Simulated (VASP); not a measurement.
Set up this calculation in VASP 6.6.1, as the native input.

```yaml
Task: single point
Functional: PBE
Potentials_or_basis: VASP PAW PBE potentials, release 64 (Zn, O)
Cutoff: 600 eV
k_mesh: 4 × 4 × 4
Occupations: gaussian, width 0.2 eV
Spin: no spin polarisation
Dipole_correction: no
Further_INCAR_settings: ALGO = Normal; EDIFF = 1e-06; NBANDS = 49
```

The structure of Zn5O3 lies in POSCAR:

```
Zn5O3
1.0
    4.6343787069      0.0000000000      0.0000000000
    0.0000000000      4.6343787069      0.0000000000
    0.0000000000      0.0000000000      4.6343787069
Zn O
5 3
Direct
    0.0000000000      0.0000000000      0.0000000000
    0.5000000000      0.0000000000      0.0000000000
    0.0000000000      0.5000000000      0.0000000000
    0.0000000000      0.0000000000      0.5000000000
    0.5000000000      0.5000000000      0.5000000000
    0.0000000000      0.5000000000      0.5000000000
    0.5000000000      0.0000000000      0.5000000000
    0.5000000000      0.5000000000      0.0000000000
```

The cell was generated, and may not be a known phase.

One way to write it, as run:

INCAR

```
  PREC = Accurate
  ENCUT = 600
  EDIFF = 1E-6
  ISMEAR = 0
  SIGMA = 0.2
  LREAL = F
  LASPH = T
  NELM = 120
  ALGO = Normal
  ISIF = 2
  LWAVE = F
  LCHARG = F
  GGA = PE
  NBANDS = 49
  GGA_COMPAT = F
```

KPOINTS

```
Automatic mesh
0
Gamma
  4 4 4
```

Potentials or basis: VASP PAW PBE potentials, release 64 (Zn, O).

Run with:

```console
$ cat potpaw_PBE.64/Zn/POTCAR potpaw_PBE.64/O/POTCAR > POTCAR
$ mpirun -np 1 vasp_std > vasp.out
```

It gave:

```
Pressure               : 0.8 GPa
Band gap on the k mesh : zero (bands 39 and 40 overlap by 1.47 eV)
```

Run time: 110 s on 1 thread of Intel(R) Xeon(R) Processor (Emerald Rapids), on a shared host, peak memory 0.26 GiB.
